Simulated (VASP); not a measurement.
# AgRh4 (Im-3m) in VASP: a series of runs

Runs on AgRh4. Level: PBE. Tasks: single point, relaxation of cell and atoms.

Program: VASP 6.6.1. These are calculated values, not measurements. Logs are shortened: lines on timing, memory, paths and dates and some standing lists are left out, and cuts for length are marked.

### Step 1. The cell of the first run

The structure is cubic, space group Im-3m (No. 229). The conventional cell has a = 5.733 Å, b = 5.733 Å, c = 5.733 Å, α = 90.00°, β = 90.00°, γ = 90.00°. Ag (site symmetry m-3m) has 8 Rh at 2.48 Å within 3.3 Å. Rh (site symmetry -3m) has 2 Ag at 2.48 Å and 6 Rh at 2.87 Å within 3.3 Å.

The cell was generated, and may not be a known phase.

### Step 2. Single point, PBE

Contents of INCAR:

```
PREC     = Accurate       # precision mode
ENCUT    = 520            # plane-wave cutoff, eV
EDIFF    = 1E-6           # SCF threshold, eV
ISMEAR   = 0              # smearing method
SIGMA    = 0.1            # smearing width, eV
LREAL    = False          # projectors in reciprocal space
LASPH    = True           # aspherical terms in the spheres
NELM     = 60             # most SCF steps
ALGO     = Fast           # electronic algorithm
ISIF     = 2              # what is computed and relaxed
LWAVE    = False          # write WAVECAR
LCHARG   = False          # write CHGCAR
GGA      = PE             # functional
NBANDS   = 44             # bands
```

Contents of KPOINTS:

```
regular mesh
0
Gamma
  10 10 10
```

Contents of POSCAR:

```
AgRh4
1.0
   -2.8664135329      2.8664135329      2.8664135329
    2.8664135329     -2.8664135329      2.8664135329
    2.8664135329      2.8664135329     -2.8664135329
Ag Rh
1 4
Direct
    0.0000000000      0.0000000000      0.0000000000
    0.0000000000      0.0000000000      0.5000000000
    0.0000000000      0.5000000000      0.0000000000
    0.5000000000      0.0000000000      0.0000000000
    0.5000000000      0.5000000000      0.5000000000
```

Potentials or basis: VASP PAW PBE potentials, release 64 (Ag, Rh_pv).

The run is started by

```console
$ cat potpaw_PBE.64/Ag/POTCAR potpaw_PBE.64/Rh_pv/POTCAR > POTCAR
$ mpirun -np 1 vasp_std > vasp.out
```

OUTCAR:

```text
PREC = Accurate
   ENCUT = 520
   EDIFF = 1E-6
   ISMEAR = 0
   LREAL = False
   LASPH = True
   NELM = 60
   ISIF = 2
   GGA = PE

 ion  position               nearest neighbor table
   1  0.000  0.000  0.000-   2 2.48   3 2.48   4 2.48   5 2.48   2 2.48   3 2.48   4 2.48   5 2.48

   2  0.000  0.000  0.500-   1 2.48   1 2.48   4 2.87   5 2.87   3 2.87   3 2.87   4 2.87   5 2.87

   3  0.000  0.500  0.000-   1 2.48   1 2.48   4 2.87   5 2.87   2 2.87   2 2.87   5 2.87   4 2.87

   4  0.500  0.000  0.000-   1 2.48   1 2.48   3 2.87   5 2.87   5 2.87   2 2.87   2 2.87   3 2.87

   5  0.500  0.500  0.500-   1 2.48   1 2.48   3 2.87   4 2.87   4 2.87   3 2.87   2 2.87   2 2.87

  LATTYP: Found a body centered cubic cell.
 ALAT       =     5.7328270658

  Lattice vectors:

 A1 = (  -2.8664135329,   2.8664135329,   2.8664135329)
 A2 = (   2.8664135329,  -2.8664135329,   2.8664135329)
 A3 = (   2.8664135329,   2.8664135329,  -2.8664135329)

Analysis of symmetry for initial positions (statically):
=====================================================================
 Subroutine PRICEL returns:
 Original cell was already a primitive cell.

 Routine SETGRP: Setting up the symmetry group for a
 body centered cubic supercell.

 Subroutine GETGRP returns: Found 48 space group operations
 (whereof 48 operations were pure point group operations)
 out of a pool of 48 trial point group operations.

The static configuration has the point symmetry O_h .

Analysis of symmetry for dynamics (positions and initial velocities):
=====================================================================
 Subroutine PRICEL returns:
 Original cell was already a primitive cell.

 Routine SETGRP: Setting up the symmetry group for a
 body centered cubic supercell.

 Subroutine GETGRP returns: Found 48 space group operations
 (whereof 48 operations were pure point group operations)
 out of a pool of 48 trial point group operations.

The dynamic configuration has the point symmetry O_h .

 Subroutine INISYM returns: Found 48 space group operations
 (whereof 48 operations are pure point group operations),
 and found     1 'primitive' translations

----------------------------------------------------------------------------------------

                                     Primitive cell

  volume of cell :      94.2056

  direct lattice vectors                    reciprocal lattice vectors
    -2.866413533  2.866413533  2.866413533     0.000000000  0.174434008  0.174434008
     2.866413533 -2.866413533  2.866413533     0.174434008  0.000000000  0.174434008
     2.866413533  2.866413533 -2.866413533     0.174434008  0.174434008  0.000000000

  length of vectors
     4.964773874  4.964773874  4.964773874     0.246686939  0.246686939  0.246686939

  position of ions in fractional coordinates (direct lattice)
     0.000000000  0.000000000  0.000000000
     0.000000000  0.000000000  0.500000000
     0.000000000  0.500000000  0.000000000
     0.500000000  0.000000000  0.000000000
     0.500000000  0.500000000  0.500000000

  ion indices of the primitive-cell ions
   primitive index   ion index
                 1           1
                 2           2
                 3           3
                 4           4
                 5           5

----------------------------------------------------------------------------------------

 KPOINTS: regular mesh

Automatic generation of k-mesh.
 Grid dimensions read from file:
 generate k-points for:   10   10   10

 Generating k-lattice:

  Cartesian coordinates                     Fractional coordinates (reciprocal lattice)
     0.000000000  0.017443401  0.017443401     0.100000000  0.000000000  0.000000000
     0.017443401  0.000000000  0.017443401     0.000000000  0.100000000  0.000000000
     0.017443401  0.017443401  0.000000000     0.000000000  0.000000000  0.100000000

  Length of vectors
     0.024668694  0.024668694  0.024668694

  Shift w.r.t. Gamma in fractional coordinates (k-lattice)
     0.000000000  0.000000000  0.000000000

 Subroutine IBZKPT returns following result:
 ===========================================

 Found     47 irreducible k-points:

 Following reciprocal coordinates:
            Coordinates               Weight
  0.000000  0.000000  0.000000      1.000000
  0.100000  0.000000  0.000000     12.000000
  0.200000  0.000000  0.000000     12.000000
  0.300000  0.000000  0.000000     12.000000
  0.400000  0.000000  0.000000     12.000000
  0.500000  0.000000  0.000000      6.000000
[... 16 lines left out ...]
  0.300000  0.300000  0.100000      8.000000
 -0.300000  0.300000  0.100000     24.000000
 [... further k-points ...]
   k-points           NKPTS =     47   k-points in BZ     NKDIM =     47   number of bands    NBANDS=     44
   number of dos      NEDOS =    301   number of ions     NIONS =      5
   total plane-waves  NPLWV =  64000
   dimension x,y,z NGX =    40 NGY =   40 NGZ =   40
   dimension x,y,z NGXF=    80 NGYF=   80 NGZF=   80
   ions per type =               1   4
   NGX,Y,Z   is equivalent  to a cutoff of  13.39, 13.39, 13.39 a.u.
   NGXF,Y,Z  is equivalent  to a cutoff of  26.79, 26.79, 26.79 a.u.
 SYSTEM =  unknown system
   PREC   = accura    normal or accurate (medium, high low for compatibility)
   ISTART =      0    job   : 0-new  1-cont  2-samecut
   ICHARG =      2    charge: 1-file 2-atom 10-const
   ISPIN  =      1    spin polarized calculation?
   LNONCOLLINEAR =      F non collinear calculations
   LSORBIT =      F    spin-orbit coupling
   LASPH  =      T    aspherical Exc in radial PAW
   ENCUT  =  520.0 eV  38.22 Ry    6.18 a.u.   9.23  9.23  9.23*2*pi/ulx,y,z
   NELM   =     60;   NELMIN=  2; NELMDL= -5     # of ELM steps
   EDIFF  = 0.1E-05   stopping-criterion for ELM
   LREAL  =      F    real-space projection
   EDIFFG = 0.1E-04   stopping-criterion for IOM
   NSW    =      0    number of steps for IOM
   IBRION =     -1    ionic relax: 0-MD 1-quasi-New 2-CG
   NFREE  =      0    steps in history (QN), initial steepest desc. (CG)
   ISIF   =      2    stress and relaxation
   ISYM   =      2    0-nonsym 1-usesym 2-fastsym
   POTIM  = 0.5000    time-step for ionic-motion
   TEBEG  =    0.0;   TEEND  =   0.0 temperature during run
   PSTRESS=    0.0 pullay stress
   NELECT =      71.0000    total number of electrons
   NUPDOWN=      -1.0000    fix difference up-down
   EMIN   =  10.00;   EMAX   =-10.00  energy-range for DOS
   EFERMI =   0.00;   METHOD = LEGACY
   ISMEAR =     0;   SIGMA  =   0.10  broadening in eV -4-tet -1-fermi 0-gaus
   EFERMI_NEDOS =   21; number of points for ismear=-14 and -15
   IALGO  =     68    algorithm
   IMIX   =      4    mixing-type and parameters
     AMIX     =   0.40;   BMIX     =  1.00
     AMIX_MAG =   1.60;   BMIX_MAG =  1.00
  volume/ion in A,a.u.               =      18.84       127.15
  Fermi-wavevector in a.u.,A,eV,Ry     =   1.489826  2.815362 30.199224  2.219580
  Thomas-Fermi vector in A             =   2.602685
   LORBIT       =      0    0 simple, 1 ext, 2 COOP (PROOUT), +10 PAW based schemes
   GGA     = PE    functional components
   LHFCALC =     F    Hartree Fock is set to
   AEXX    =    0.0000 exact exchange contribution
   IVDW    =     0    specifies the selected vdW correction
   LEPSILON=     F    determine dielectric tensor
   LRPA    =     F    only Hartree local field effects (RPA)
 non-spin polarized calculation
 RMM-DIIS sequential band-by-band and
 Gauss-broadening in eV      SIGMA  =   0.10
  energy-cutoff  :      520.00
  volume of cell :       94.21
 maximum number of plane-waves:      2556
 NGX is ok and might be reduce to    40

 number of electron      70.9999980 magnetization

 Free energy of the ion-electron system (eV)
  ---------------------------------------------------
  ext. energy  EPLUGINS =         0.00000000
  ---------------------------------------------------
  free energy    TOTEN  =       -24.91760318 eV

  energy without entropy =      -24.86831882  energy(sigma->0) =      -24.89296100

 E-fermi :   6.8898     XC(G=0): -11.7604

 val. band max:        6.8745624739   @ k =   0.3000   0.3000   0.0000
 cond. band min:       6.9021563422   @ k =  -0.1000   0.1000   0.1000
 fundamental gap:      0.0275938683
 Fermi energy:         6.8897762506

 k-point     1 :       0.0000    0.0000    0.0000
  band No.  band energies     occupation
      1     -39.0862      2.00000
      2     -39.0862      2.00000
      3     -39.0862      2.00000
      4     -38.9141      2.00000
      5     -38.8091      2.00000
      6     -38.8091      2.00000
[... 36 lines left out ...]
     43      11.5532      0.00000
     44      11.5532      0.00000

 k-point     2 :       0.1000    0.0000    0.0000
  band No.  band energies     occupation
      1     -39.0859      2.00000
      2     -39.0850      2.00000
      3     -39.0819      2.00000
      4     -38.9181      2.00000
      5     -38.8070      2.00000
      6     -38.8069      2.00000
[... 36 lines left out ...]
     43      11.6424      0.00000
     44      11.7386      0.00000

 k-point     3 :       0.2000    0.0000    0.0000
  band No.  band energies     occupation
      1     -39.0854      2.00000
      2     -39.0820      2.00000
      3     -39.0694      2.00000
      4     -38.9299      2.00000
      5     -38.8010      2.00000
      6     -38.8005      2.00000
[... 36 lines left out ...]
     43      11.8164      0.00000
     44      12.3139      0.00000

 k-point     4 :       0.3000    0.0000    0.0000
  band No.  band energies     occupation
      1     -39.0847      2.00000
      2     -39.0783      2.00000
      3     -39.0500      2.00000
      4     -38.9485      2.00000
      5     -38.7915      2.00000
      6     -38.7905      2.00000
[... 882 lines left out ...]
     43      12.1445      0.00000
     44      12.2324      0.00000

 k-point    23 :       0.3000    0.3000    0.1000
  band No.  band energies     occupation
      1     -39.0711      2.00000
      2     -39.0237      2.00000
      3     -39.0232      2.00000
      4     -39.0232      2.00000
      5     -38.7482      2.00000
      6     -38.7482      2.00000
[... 36 lines left out ...]
     43      15.6061      0.00000
     44      15.6062      0.00000

 k-point    24 :      -0.3000    0.3000    0.1000
  band No.  band energies     occupation
      1     -39.0999      2.00000
      2     -39.0641      2.00000
      3     -39.0491      2.00000
      4     -38.9523      2.00000
      5     -38.8061      2.00000
      6     -38.7731      2.00000
[... 36 lines left out ...]
     43      12.3597      0.00000
     44      12.7516      0.00000

 [... further k-points ...]

------------------------ aborting loop because EDIFF is reached ----------------------------------------

  FORCE on cell =-STRESS in cart. coord.  units (eV):
  Direction    XX          YY          ZZ          XY          YZ          ZX
  --------------------------------------------------------------------------------------
  -------------------------------------------------------------------------------------
  Total       -0.0403263     -0.0403263     -0.0403263      0.0000000     -0.0000000      0.0000000
  in kB       -0.6858400     -0.6858400     -0.6858400      0.0000000     -0.0000000      0.0000000
  external PRESSURE =      -0.6858400 kB  Pullay stress =       0.0000000 kB

 VOLUME and BASIS-vectors are now :
 -----------------------------------------------------------------------------
  energy-cutoff  :      520.00
  volume of cell :       94.21
      direct lattice vectors                 reciprocal lattice vectors
    -2.866413533  2.866413533  2.866413533     0.000000000  0.174434008  0.174434008
     2.866413533 -2.866413533  2.866413533     0.174434008  0.000000000  0.174434008
     2.866413533  2.866413533 -2.866413533     0.174434008  0.174434008  0.000000000

 POSITION                                       TOTAL-FORCE (eV/Angst)
 -----------------------------------------------------------------------------------
      0.00000      0.00000      0.00000        -0.000000     -0.000000     -0.000000
      1.43321      1.43321     -1.43321         0.000000      0.000000     -0.000000
      1.43321     -1.43321      1.43321        -0.000000     -0.000000      0.000000
     -1.43321      1.43321      1.43321        -0.000000      0.000000      0.000000
      1.43321      1.43321      1.43321         0.000000      0.000000     -0.000000
 -----------------------------------------------------------------------------------
    total drift:                                0.000000     -0.000000      0.000000

  FREE ENERGIE OF THE ION-ELECTRON SYSTEM (eV)
  ---------------------------------------------------
  free  energy   TOTEN  =       -24.9176031834 eV

  energy  without entropy=      -24.8683188208  energy(sigma->0) =      -24.89296100
```

It took 3.7 min on 1 thread of Intel Xeon Platinum 8259CL at 2.50GHz (Skylake/Cascade Lake), shared host; peak memory 0.34 GiB.

Results:

```yaml
Free_energy: -24.9176 eV
Pressure: -0.1 GPa
Band_gap_on_the_k_mesh: zero (an odd number of electrons rules out a gap without spin polarisation)
```

Levels at points of the mesh, in eV from the Fermi level:
```
           k point  band 33  band 34  band 35  band 36  band 37  band 38
(0.00, 0.00, 0.00)     0.71     0.71     0.71     1.05     1.05     1.05
(0.50, 0.00, 0.00)    -0.72    -0.49    -0.46    -0.33    -0.25    -0.20
(0.50, 0.50, 0.50)    -0.88    -0.31     0.37     0.37     1.14     1.14
```

(Part 1 of 2 ends here.)

The gap in the log of VASP goes by the Fermi energy; the results here count the filled bands.